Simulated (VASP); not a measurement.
# Bi (Fm-3m) in VASP: a series of runs, part 2 of 2

VASP 6.6.1. The steps go on from the part before.

## Step 3: Single point, PBEsol

This run uses another cell than the first one, of 30.29 Å³/atom, 1.245 times its volume.

INCAR

```
ALGO = Fast ; EDIFF = 1E-6
ENCUT = 520 ; GGA = PS
ISIF = 2 ; ISMEAR = 0
LASPH = T ; LCHARG = T
LELF = T ; LREAL = F
LVHAR = T ; LWAVE = F
NBANDS = 14 ; NELM = 80
PREC = Accurate ; SIGMA = 0.1
```

KPOINTS

```
k-points
0
Gamma
  14 14 14
```

POSCAR

```
Bi
1.0
    0.0000000000      2.4740706562      2.4740706562
    2.4740706562      0.0000000000      2.4740706562
    2.4740706562      2.4740706562      0.0000000000
Bi
1
Direct
    0.0000000000      0.0000000000      0.0000000000
```

Potentials or basis: VASP PAW PBE potentials, release 64 (Bi_d).

Run with:

```console
cat potpaw_PBE.64/Bi_d/POTCAR > POTCAR
mpirun -np 1 vasp_std > vasp.out
```

OUTCAR:

```text
EDIFF = 1E-6
   ENCUT = 520
   GGA = PS
   ISIF = 2
   ISMEAR = 0
   LASPH = T
   LREAL = F
   NELM = 80
   PREC = Accurate

 ion  position               nearest neighbor table
   1  0.000  0.000  0.000-

  LATTYP: Found a face centered cubic cell.
 ALAT       =     4.9481413124

  Lattice vectors:

 A1 = (   0.0000000000,   2.4740706562,   2.4740706562)
 A2 = (   2.4740706562,   0.0000000000,   2.4740706562)
 A3 = (   2.4740706562,   2.4740706562,   0.0000000000)

Analysis of symmetry for initial positions (statically):
=====================================================================
 Subroutine PRICEL returns:
 Original cell was already a primitive cell.

 Routine SETGRP: Setting up the symmetry group for a
 face centered cubic supercell.

 Subroutine GETGRP returns: Found 48 space group operations
[... 9 lines left out ...]

 Routine SETGRP: Setting up the symmetry group for a
 face centered cubic supercell.

 Subroutine GETGRP returns: Found 48 space group operations
[... 11 lines left out ...]
                                     Primitive cell

  volume of cell :      30.2877

  direct lattice vectors                    reciprocal lattice vectors
     0.000000000  2.474070656  2.474070656    -0.202096088  0.202096088  0.202096088
     2.474070656  0.000000000  2.474070656     0.202096088 -0.202096088  0.202096088
     2.474070656  2.474070656  0.000000000     0.202096088  0.202096088 -0.202096088

  length of vectors
     3.498864276  3.498864276  3.498864276     0.350040692  0.350040692  0.350040692

  position of ions in fractional coordinates (direct lattice)
     0.000000000  0.000000000  0.000000000

  ion indices of the primitive-cell ions
   primitive index   ion index
                 1           1

----------------------------------------------------------------------------------------

 KPOINTS: k-points

Automatic generation of k-mesh.
 Grid dimensions read from file:
 generate k-points for:   14   14   14

[... 85 lines left out ...]
  Fermi-wavevector in a.u.,A,eV,Ry     =   1.295239  2.447646 22.825724  1.677643
  Thomas-Fermi vector in A             =   2.426771
   LORBIT       =      0    0 simple, 1 ext, 2 COOP (PROOUT), +10 PAW based schemes
   GGA     = PS    functional components
   LHFCALC =     F    Hartree Fock is set to
   AEXX    =    0.0000 exact exchange contribution
   IVDW    =     0    specifies the selected vdW correction
   LEPSILON=     F    determine dielectric tensor
   LRPA    =     F    only Hartree local field effects (RPA)
 non-spin polarized calculation
 RMM-DIIS sequential band-by-band and
 Gauss-broadening in eV      SIGMA  =   0.10
  energy-cutoff  :      520.00
  volume of cell :       30.29
 maximum number of plane-waves:       869
 NGX is ok and might be reduce to    28
   NGX = 13   NGY = 13   NGZ = 13

 number of electron      15.0000003 magnetization

 Free energy of the ion-electron system (eV)
  ---------------------------------------------------
  ext. energy  EPLUGINS =         0.00000000
  ---------------------------------------------------
  free energy    TOTEN  =        -4.15820031 eV

  energy without entropy =       -4.15461803  energy(sigma->0) =       -4.15640917

 E-fermi :   8.2177     XC(G=0): -10.5711

 val. band max:        8.1654964114   @ k =   0.4286   0.2857   0.1429
 cond. band min:       8.3016467723   @ k =   0.2857   0.2143   0.0714
 fundamental gap:      0.1361503609
 Fermi energy:         8.2176580306

 k-point     1 :       0.0000    0.0000    0.0000
  band No.  band energies     occupation
      1     -14.8573      2.00000
      2     -14.8573      2.00000
      3     -14.8573      2.00000
      4     -14.7790      2.00000
      5     -14.7790      2.00000
      6      -5.6373      2.00000
      7      13.2969      0.00000
      8      13.2969      0.00000
      9      13.2969      0.00000
     10      17.2253      0.00000
     11      17.3087      0.00000
     12      19.1229      0.00000
     13      19.1229      0.00000
     14      19.1229      0.00000
[... 377 lines left out ...]
      1     -14.8752      2.00000
      2     -14.8209      2.00000
      3     -14.8064      2.00000
      4     -14.7794      2.00000
      5     -14.7366      2.00000
      6      -4.3376      2.00000
      7       7.4694      2.00000
      8      10.9459      0.00000
      9      11.0631      0.00000
     10      15.4822      0.00000
     11      16.9267      0.00000
     12      20.0497      0.00000
     13      21.2211      0.00000
     14      21.5427      0.00000

 [... further k-points ...]
[... 5 lines left out ...]
  --------------------------------------------------------------------------------------
  -------------------------------------------------------------------------------------
  Total       -0.0186110     -0.0186110     -0.0186110      0.0000000      0.0000000      0.0000000
  in kB       -0.9844952     -0.9844952     -0.9844952      0.0000000      0.0000000      0.0000000
  external PRESSURE =      -0.9844952 kB  Pullay stress =       0.0000000 kB

 VOLUME and BASIS-vectors are now :
 -----------------------------------------------------------------------------
  energy-cutoff  :      520.00
  volume of cell :       30.29
      direct lattice vectors                 reciprocal lattice vectors
     0.000000000  2.474070656  2.474070656    -0.202096088  0.202096088  0.202096088
     2.474070656  0.000000000  2.474070656     0.202096088 -0.202096088  0.202096088
     2.474070656  2.474070656  0.000000000     0.202096088  0.202096088 -0.202096088

 POSITION                                       TOTAL-FORCE (eV/Angst)
 -----------------------------------------------------------------------------------
      0.00000      0.00000      0.00000        -0.000000      0.000000     -0.000000
 -----------------------------------------------------------------------------------
    total drift:                               -0.000000     -0.000000     -0.000000

  FREE ENERGIE OF THE ION-ELECTRON SYSTEM (eV)
  ---------------------------------------------------
  free  energy   TOTEN  =        -4.1582003118 eV

  energy  without entropy=       -4.1546180329  energy(sigma->0) =       -4.15640917
```

stdout:

```text
POSCAR found type information on POSCAR Bi
 POSCAR found :  1 types and       1 ions
 scaLAPACK will be used
 -----------------------------------------------------------------------------
|                                                                             |
|                                                                             |
|     You enforced a specific xc type in the INCAR file but a different       |
|     I HOPE YOU KNOW WHAT YOU ARE DOING!                                     |
|                                                                             |
 -----------------------------------------------------------------------------

 LDA part: xc-table for (Slater+PW92), standard interpolation
 POSCAR, INCAR and KPOINTS ok, starting setup
 FFT: planning ... GRIDC
 FFT: planning ... GRID_SOFT
 FFT: planning ... GRID
 WAVECAR not read
 entering main loop
WARNING in EDDRMM: call to ZHEGV failed, returncode =   8  4     12
```

Wall time 22 s (1 thread of Intel Xeon 6975P-C (Granite Rapids), shared host); peak memory 0.17 GiB.

Results:

```
Free energy : -4.1582 eV
Pressure    : -0.1 GPa
```

Levels at points of the mesh, in eV from the Fermi level:
| k point | band 4 | band 5 | band 6 | band 7 | band 8 | band 9 | band 10 | band 11 |
| --- | --- | --- | --- | --- | --- | --- | --- | --- |
| (0.00, 0.00, 0.00) | -23.00 | -23.00 | -13.85 | 5.08 | 5.08 | 5.08 | 9.01 | 9.09 |
| (0.50, 0.00, 0.00) | -22.92 | -22.92 | -10.85 | -5.51 | 3.43 | 3.43 | 7.48 | 8.53 |
| (0.50, 0.50, 0.00) | -22.89 | -22.89 | -9.69 | -4.68 | 0.31 | 0.31 | 4.00 | 5.22 |

Caveat: the PAW data sets were made with another functional, which shifts forces and pressure a little; spin-orbit coupling is left out, which moves the levels of the heavy elements.
